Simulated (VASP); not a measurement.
# Fe (Im-3m) in VASP: a series of runs, part 2 of 2

VASP 6.6.1. Earlier steps stand in the parts before.

## (3) Single point, PBE, collinear spin, ferromagnetic start

The input, INCAR:

```
PREC = Accurate
ENCUT = 600
EDIFF = 1E-6
ISMEAR = -1
SIGMA = 0.1
LREAL = F
LASPH = T
NELM = 200
ALGO = Normal
ISIF = 2
LWAVE = F
LCHARG = F
ISPIN = 2
MAGMOM = 4
LORBIT = 11
LMAXMIX = 4
GGA = PE
NBANDS = 14
GGA_COMPAT = F
```

The input, KPOINTS:

```
Automatic mesh
0
Gamma
  7 7 7
```

The input, POSCAR:

```
Fe
1.0
   -1.4275000000      1.4275000000      1.4275000000
    1.4275000000     -1.4275000000      1.4275000000
    1.4275000000      1.4275000000     -1.4275000000
Fe
1
Direct
    0.0000000000      0.0000000000      0.0000000000
```

Potentials or basis: VASP PAW PBE potentials, release 64 (Fe).

Launch:

```
cat potpaw_PBE.64/Fe/POTCAR > POTCAR
mpirun -np 1 vasp_std > vasp.out
```

OUTCAR:

```text
PREC = Accurate
   ENCUT = 600
   EDIFF = 1E-6
   ISMEAR = -1
   LREAL = F
   LASPH = T
   NELM = 200
   ISIF = 2
   ISPIN = 2
   LORBIT = 11
   GGA = PE

 ion  position               nearest neighbor table
   1  0.000  0.000  0.000-

  LATTYP: Found a body centered cubic cell.
 ALAT       =     2.8550000000

  Lattice vectors:

 A1 = (  -1.4275000000,   1.4275000000,   1.4275000000)
 A2 = (   1.4275000000,  -1.4275000000,   1.4275000000)
 A3 = (   1.4275000000,   1.4275000000,  -1.4275000000)

Analysis of symmetry for initial positions (statically):
=====================================================================
 Subroutine PRICEL returns:
 Original cell was already a primitive cell.

 Routine SETGRP: Setting up the symmetry group for a
 body centered cubic supercell.

 Subroutine GETGRP returns: Found 48 space group operations
 (whereof 48 operations were pure point group operations)
 out of a pool of 48 trial point group operations.

The static configuration has the point symmetry O_h .

Analysis of symmetry for dynamics (positions and initial velocities):
=====================================================================
 Subroutine PRICEL returns:
 Original cell was already a primitive cell.

 Routine SETGRP: Setting up the symmetry group for a
 body centered cubic supercell.

 Subroutine GETGRP returns: Found 48 space group operations
 (whereof 48 operations were pure point group operations)
 out of a pool of 48 trial point group operations.

The dynamic configuration has the point symmetry O_h .

Analysis of structural, dynamic, and magnetic symmetry:
=====================================================================
 Subroutine PRICEL returns:
 Original cell was already a primitive cell.

 Routine SETGRP: Setting up the symmetry group for a
 body centered cubic supercell.

 Subroutine GETGRP returns: Found 48 space group operations
 (whereof 48 operations were pure point group operations)
 out of a pool of 48 trial point group operations.

The overall configuration has the point symmetry O_h .

 Subroutine INISYM returns: Found 48 space group operations
 (whereof 48 operations are pure point group operations),
 and found     1 'primitive' translations

----------------------------------------------------------------------------------------

                                     Primitive cell

  volume of cell :      11.6356

  direct lattice vectors                    reciprocal lattice vectors
    -1.427500000  1.427500000  1.427500000     0.000000000  0.350262697  0.350262697
     1.427500000 -1.427500000  1.427500000     0.350262697  0.000000000  0.350262697
     1.427500000  1.427500000 -1.427500000     0.350262697  0.350262697  0.000000000

  length of vectors
     2.472502528  2.472502528  2.472502528     0.495346257  0.495346257  0.495346257

  position of ions in fractional coordinates (direct lattice)
     0.000000000  0.000000000  0.000000000

  ion indices of the primitive-cell ions
   primitive index   ion index
                 1           1

----------------------------------------------------------------------------------------

 KPOINTS: Automatic mesh

Automatic generation of k-mesh.
 Grid dimensions read from file:
 generate k-points for:    7    7    7

 Generating k-lattice:

  Cartesian coordinates                     Fractional coordinates (reciprocal lattice)
     0.000000000  0.050037528  0.050037528     0.142857143  0.000000000  0.000000000
[... 68 lines left out ...]
   EFERMI =   0.00;   METHOD = LEGACY
   ISMEAR =    -1;   SIGMA  =   0.10  broadening in eV -4-tet -1-fermi 0-gaus
   EFERMI_NEDOS =   21; number of points for ismear=-14 and -15
   IALGO  =     38    algorithm
   IMIX   =      4    mixing-type and parameters
     AMIX     =   0.40;   BMIX     =  1.00
     AMIX_MAG =   1.60;   BMIX_MAG =  1.00
  volume/ion in A,a.u.               =      11.64        78.52
  Fermi-wavevector in a.u.,A,eV,Ry     =   1.444914  2.730492 28.405929  2.087777
  Thomas-Fermi vector in A             =   2.563155
   LORBIT       =     11    0 simple, 1 ext, 2 COOP (PROOUT), +10 PAW based schemes
   GGA     = PE    functional components
   LHFCALC =     F    Hartree Fock is set to
   AEXX    =    0.0000 exact exchange contribution
   IVDW    =     0    specifies the selected vdW correction
   LEPSILON=     F    determine dielectric tensor
   LRPA    =     F    only Hartree local field effects (RPA)
 spin polarized calculation
  energy-cutoff  :      600.00
  volume of cell :       11.64
 maximum number of plane-waves:       398
   NGX =  9   NGY =  9   NGZ =  9

 number of electron       8.0000001 magnetization       2.2919935

 Free energy of the ion-electron system (eV)
  ---------------------------------------------------
  ext. energy  EPLUGINS =         0.00000000
  ---------------------------------------------------
  free energy    TOTEN  =        -8.26207373 eV

  energy without entropy =       -8.23550624  energy(sigma->0) =       -8.24878998

 E-fermi :   5.6117     XC(G=0): -12.9810

 val. band max:        5.5483979780   @ k =  -0.4286   0.4286   0.2857
 cond. band min:       5.6732682356   @ k =  -0.4286   0.4286   0.1429
 fundamental gap:      0.1248702575
 Fermi energy:         5.6116684970

 spin component 1

 k-point     1 :       0.0000    0.0000    0.0000
  band No.  band energies     occupation
      1      -2.7312      1.00000
      2       3.2925      1.00000
      3       3.2925      1.00000
      4       3.2925      1.00000
      5       4.4660      0.99999
      6       4.4660      0.99999
      7      30.3465      0.00000
      8      30.3465      0.00000
      9      30.3465      0.00000
     10      35.2820      0.00000
     11      35.2820      0.00000
     12      37.4428      0.00000
     13      37.4428      0.00000
     14      37.4428      0.00000
[... 308 lines left out ...]
  band No.  band energies     occupation
      1       1.0229      1.00000
      2       1.0252      1.00000
      3       5.3050      0.95551
      4       5.3050      0.95551
      5       5.5040      0.74588
      6      12.9688      0.00000
      7      16.0834      0.00000
      8      16.0834      0.00000
      9      21.0881      0.00000
     10      22.4299      0.00000
     11      27.3227      0.00000
     12      43.4618      0.00000
     13      48.5071      0.00000
     14      48.5071      0.00000
 Fermi energy:         5.6116684970

 spin component 2

 k-point     1 :       0.0000    0.0000    0.0000
  band No.  band energies     occupation
      1      -2.5287      1.00000
      2       5.2964      0.95901
      3       5.2965      0.95896
      4       5.2965      0.95896
      5       7.2870      0.00000
      6       7.2872      0.00000
      7      30.1251      0.00000
      8      30.1251      0.00000
      9      30.1251      0.00000
     10      35.5017      0.00000
     11      35.5018      0.00000
     12      38.1507      0.00000
     13      38.1507      0.00000
     14      38.1507      0.00000
[... 309 lines left out ...]
      1       2.8648      1.00000
      2       2.9459      1.00000
      3       7.4893      0.00000
      4       7.4894      0.00000
      5       7.7716      0.00000
      6      13.6315      0.00000
      7      16.4980      0.00000
      8      16.4980      0.00000
      9      22.1386      0.00000
     10      23.2801      0.00000
     11      28.3810      0.00000
     12      43.7744      0.00000
     13      49.1422      0.00000
     14      49.1422      0.00000

------------------------ aborting loop because EDIFF is reached ----------------------------------------

  FORCE on cell =-STRESS in cart. coord.  units (eV):
  Direction    XX          YY          ZZ          XY          YZ          ZX
  --------------------------------------------------------------------------------------
  -------------------------------------------------------------------------------------
  Total       -0.2582275     -0.2582275     -0.2582275      0.0000000     -0.0000000     -0.0000000
  in kB      -35.5569653    -35.5569653    -35.5569653      0.0000000     -0.0000000     -0.0000000
  external PRESSURE =     -35.5569653 kB  Pullay stress =       0.0000000 kB

 VOLUME and BASIS-vectors are now :
 -----------------------------------------------------------------------------
  energy-cutoff  :      600.00
  volume of cell :       11.64
      direct lattice vectors                 reciprocal lattice vectors
    -1.427500000  1.427500000  1.427500000     0.000000000  0.350262697  0.350262697
     1.427500000 -1.427500000  1.427500000     0.350262697  0.000000000  0.350262697
     1.427500000  1.427500000 -1.427500000     0.350262697  0.350262697  0.000000000

 POSITION                                       TOTAL-FORCE (eV/Angst)
 -----------------------------------------------------------------------------------
      0.00000      0.00000      0.00000         0.000000      0.000000     -0.000000
 -----------------------------------------------------------------------------------
    total drift:                                0.000000      0.000000      0.000000

  FREE ENERGIE OF THE ION-ELECTRON SYSTEM (eV)
  ---------------------------------------------------
  free  energy   TOTEN  =        -8.2620737340 eV

  energy  without entropy=       -8.2355062352  energy(sigma->0) =       -8.24878998

 total charge

# of ion       s       p       d       tot
------------------------------------------
    1        0.477   0.522   6.220   7.219

 magnetization (x)

# of ion       s       p       d       tot
------------------------------------------
    1       -0.011  -0.044   2.343   2.287
```

stdout:

```text
POSCAR found type information on POSCAR Fe
 POSCAR found :  1 types and       1 ions
 scaLAPACK will be used
 LDA part: xc-table for (Slater+PW92), standard interpolation
 POSCAR, INCAR and KPOINTS ok, starting setup
 FFT: planning ... GRIDC
 FFT: planning ... GRID_SOFT
 FFT: planning ... GRID
 WAVECAR not read
 entering main loop
```

Run time: 15 s. Hardware: 1 thread of Intel Xeon 8481C, shared host; peak memory 0.13 GiB.

What came out:

* Free energy: -8.2621 eV
* Pressure: -3.6 GPa
* Net moment: 2.29 μB per cell
* Site moments: Fe +2.29 μB
* Valence electrons inside the program's atomic spheres: Fe 7.22

Levels at points of the mesh, in eV from the Fermi level:
Spin up:
```csv
k point,band 3,band 4,band 5,band 6,band 7,band 8
"(0.00, 0.00, 0.00)",-2.32,-2.32,-1.15,-1.15,24.73,24.73
```
Spin down:
```csv
k point,band 1,band 2,band 3,band 4,band 5,band 6,band 7
"(0.00, 0.00, 0.00)",-8.14,-0.32,-0.32,-0.32,1.68,1.68,24.51
```

Caveat: the k points lie up to 0.44 Å⁻¹ apart.
